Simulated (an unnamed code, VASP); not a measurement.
TaN in VASP and in the unnamed code

```
Ta N
1.0
     0.00000    2.17384    2.17384
     2.17384    0.00000    2.17384
     2.17384    2.17384    0.00000
Ta N
1 1
Direct
  0.49566 0.50434 0.50434
  0.05612 0.94388 0.94388
```

Change from the starting cell: mode 4 frozen in at -0.244 Å and mode 6 at +0.000 Å (largest displacements).

Alike in both runs: task single point; functional LDA; k mesh 18 × 18 × 18; occupations gaussian, width 0.15 eV; no spin polarisation.

|  | VASP | unnamed code |
| --- | --- | --- |
| version | VASP 6.6.1 | unnamed code |
| potentials or method | VASP PAW LDA potentials, release 64 (Ta_pv, N), cutoff 520 eV | scalar-relativistic, plane waves, PAW |
| valence electrons in the cell | 16 | 18 |

```csv
,VASP,unnamed code,unnamed code less VASP
gap on the k mesh at the Fermi level (eV),none,none,-
pressure (GPa),15.9,13.4,-2.45
"traceless stress, the component that is largest in VASP (GPa)",26.26,25.73,-0.533
rms of the force components (eV/Å),2.013,1.972,-0.0414
```

LDA's correlation is that of Perdew and Zunger in VASP and of Perdew and Wang (1992) in the unnamed code. Atom by atom the forces differ by 0.041 eV/Å (rms over components). A gap of «none» marks a metal or a gap that the smearing closes. VASP's potentials hold 16 valence electrons a cell and the unnamed code's 18, so a difference there can come from the potentials and not from the codes.

Spin-orbit coupling is off throughout.

Run times:

|  | VASP | unnamed code |
| --- | --- | --- |
| wall time | not given | 10 s |
| run on | 1 core | 1 thread |
| processor | AMD EPYC 9R45 (Zen 5) | AMD EPYC 7R43 (Zen 3) |
| launch command | `mpirun -np 1 vasp_std > vasp.out` | `dft run input.yaml --threads 1 --pin off --max-ram 2048MiB --backend cpu --events-out ev --progress --plain --runs-dir out` |

Each time is that of a single run on a host shared with other jobs, which can slow it. A time includes anything else that the run computed. The unnamed code was a development build. These times show the scale of the cost.
